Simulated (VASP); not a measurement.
Runs of VASP 6.6.1 on SrTiO3. The structure is that of space group C2/m (No. 12), or close to it. The cells are those of the table. 

| cell | gap on the mesh (eV) | pressure (GPa) | largest force (eV/Å) |
| --- | --- | --- | --- |
| a = 5.396, b = 5.396, c = 5.441 Å, angles 121.1, 121.1, 90.8°, 10 atoms | 1.87 | 22.5 | 0.24 |
| a = 5.286, b = 5.286, c = 5.239 Å, angles 119.2, 119.2, 88.4°, 10 atoms | 1.96 | 22.5 | 0.18 |
| a = 5.451, b = 5.451, c = 5.496 Å, angles 121.1, 121.1, 90.8°, 10 atoms | 1.83 | 14.5 | 0.21 |
| a = 5.341, b = 5.341, c = 5.294 Å, angles 119.2, 119.2, 88.4°, 10 atoms | (a) | 14.5 | 0.16 |

Alike in all rows: task single point; level PBEsol; potentials or basis VASP PAW PBE potentials, release 64 (Sr_sv, Ti_sv, O); no spin polarisation; k mesh 8 × 8 × 8; cutoff (eV) 520; smearing gaussian 0.05 eV.

**Question.** Estimate the missing entries.

**Answer.** (a) 1.92.

Caveats: the cell stands under pressure; the PAW data sets were made with another functional, which shifts forces and pressure a little.

A k mesh can miss the band edges, and the runs leave out spin-orbit coupling on Sr.

Time and hardware: 4 timed runs behind this (PBEsol single point; inputs of 10 atoms) needed 8.1 to 19 min of wall time each, on one MPI rank of AMD EPYC 9R45 (Zen 5) or Intel Xeon Platinum 8259CL (Skylake/Cascade Lake). Launch command: `mpirun -np 1 vasp_std > vasp.out`. The hosts were shared with other jobs, which can slow a run.
